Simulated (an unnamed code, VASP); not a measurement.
**Two plane-wave programs on MgSi3N2**

```xyz
6
Lattice="5.1973 0.0000 0.0000 -2.5987 4.5010 0.0000 0.0000 0.0000 4.2563" Properties=species:S:1:pos:R:3 pbc="T T T"
Mg    0.0000    0.0000    2.9586
Si    1.2993    2.2505    1.6823
Si    2.5987    0.0000    1.6823
Si   -1.2993    2.2505    1.6823
N     2.5987    1.5003    0.6656
N     0.0000    3.0007    0.6656
```

Change from the starting cell: species swapped into the ErCo3Ge2 type (P6mm, No. 183).

Alike in both runs: task relaxation of cell and atoms; functional PBE; k mesh 12 × 12 × 10; occupations gaussian, width 0.1 eV; no spin polarisation.

```csv
,VASP,unnamed code
version,VASP 6.6.1,unnamed code
potentials or method,"VASP PAW PBE potentials, release 64 (Mg, Si, N)","scalar-relativistic, plane waves, PAW"
plane-wave cutoff (eV),600,420
valence electrons in the cell,24,32
```

|  | VASP | unnamed code | unnamed code less VASP |
| --- | --- | --- | --- |
| gap on the k mesh at the Fermi level, each at its own relaxed structure (eV) | none | none | - |
| relaxed volume (Å³/atom) | 16.74 | 16.93 | +0.192 |
| relaxed length of the cell vector where the two differ most in proportion (Å) | 4.306 | 4.358 | +0.0511 |

A gap of «none» marks a metal or a gap that the smearing closes. VASP's potentials hold 24 valence electrons a cell and the unnamed code's 32, so a difference there can come from the potentials and not from the codes.

Run times:

- unnamed code: 6.3 min of wall time on 1 thread of an AMD EPYC (Zen 3), started by `dft run input.yaml --threads 1 --pin off --max-ram 2560MiB --backend cpu --events-out ev --progress --plain --runs-dir out`.

Each time is that of a single run on a host shared with other jobs, which can slow it. The unnamed code's time covers its whole relaxation, of 8 steps. The unnamed code was a development build.
